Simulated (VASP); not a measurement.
Input of a VASP 6.6.1 run:

Contents of INCAR:

```
  ALGO = Normal
  EDIFF = 1E-6
  ENCUT = 520
  GGA = PE
  ISIF = 2
  ISMEAR = 0
  LASPH = True
  LCHARG = False
  LREAL = False
  LWAVE = False
  NBANDS = 19
  NELM = 80
  PREC = Accurate
  SIGMA = 0.2
```

File KPOINTS:

```
k-points
0
Gamma
  12 12 6
```

The input POSCAR:

```
Cd
1.0
    3.0007103730      0.0000000000      0.0000000000
   -1.5003551865      2.5986914124      0.0000000000
    0.0000000000      0.0000000000      5.9261569577
Cd
2
Direct
    0.3333333333      0.6666666667      0.2500000000
    0.6666666667      0.3333333333      0.7500000000
```

Potentials or basis: VASP PAW PBE potentials, release 64 (Cd).

The run is started by

```sh
$ cat potpaw_PBE.64/Cd/POTCAR > POTCAR
$ mpirun -np 1 vasp_std > vasp.out
```

Question: Estimate the band gap on the k mesh.

Answer: Zero (bands 12 and 13 overlap by 4.11 eV).

Question: What does it give for the pressure?

Answer: 0.2 GPa.

Stress tensor (GPa, compression positive):
```
0.28 0.00 0.00
0.00 0.28 0.00
0.00 0.00 0.16
```

Time and hardware: the PBE single point behind this (2 atoms in its input) took 40 s (wall time) on one MPI rank of Intel Xeon Platinum 8259CL (Skylake/Cascade Lake). The host was shared with other jobs, which can slow a run.
